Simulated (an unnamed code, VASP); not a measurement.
One calculation of GaRe2Sb3, two programs

```
CELL_PARAMETERS angstrom
4.55209 0.00000 0.00000
-2.27604 3.94222 0.00000
0.00000 0.00000 7.44211
ATOMIC_POSITIONS crystal
Ga 0.00000 0.00000 0.50000
Re 0.66667 0.33333 0.09423
Re 0.33333 0.66667 0.90577
Sb 0.00000 0.00000 0.00000
Sb 0.66667 0.33333 0.72586
Sb 0.33333 0.66667 0.27414
```

Change from the starting cell: species swapped into the Ba2ClF3 type (P-3m1, No. 164).

Alike in both runs: functional PBE; k mesh 6 × 6 × 4; occupations gaussian, width 0.1 eV; no spin polarisation.

The unnamed code relaxed the structure, and its values are those at the end. VASP's run is a single point on that final structure, the one shown.

|  | VASP | unnamed code |
| --- | --- | --- |
| version | VASP 6.6.1 | unnamed code |
| potentials or method | VASP PAW PBE potentials, release 64 (Ga_d, Re, Sb) | scalar-relativistic, plane waves, PAW |
| plane-wave cutoff (eV) | 520 | 420 |
| valence electrons in the cell | 42 | 88 |

The unnamed code gave:

- gap on the k mesh at the Fermi level (eV): none
- pressure (GPa): 0.0
- rms of the force components (eV/Å): 0.000

Task: What did VASP give for the same quantities?

Result: gap on the k mesh at the Fermi level (eV): none; pressure (GPa): -0.1; rms of the force components (eV/Å): 0.009.

A gap of «none» marks a metal or a gap that the smearing closes. VASP's potentials hold 42 valence electrons a cell and the unnamed code's 88, so a difference there can come from the potentials and not from the codes.

Spin-orbit coupling is off throughout.

How long it took:

|  | unnamed code | VASP |
| --- | --- | --- |
| wall time | 36 s | not given |
| run on | 1 thread | 1 core |
| processor | Intel Xeon Platinum 8259CL (Skylake/Cascade Lake) | Intel Xeon 6975P-C (Granite Rapids) |
| launch command | `dft run input.yaml --threads 1 --pin off --max-ram 2560MiB --backend cpu --events-out ev --progress --plain --runs-dir out` | `mpirun -np 1 vasp_std > vasp.out` |

Each run was timed once on a shared host, so it is rough. The unnamed code's time covers its whole relaxation, of 4 steps. The unnamed code was a development build. These times show the scale of the cost.
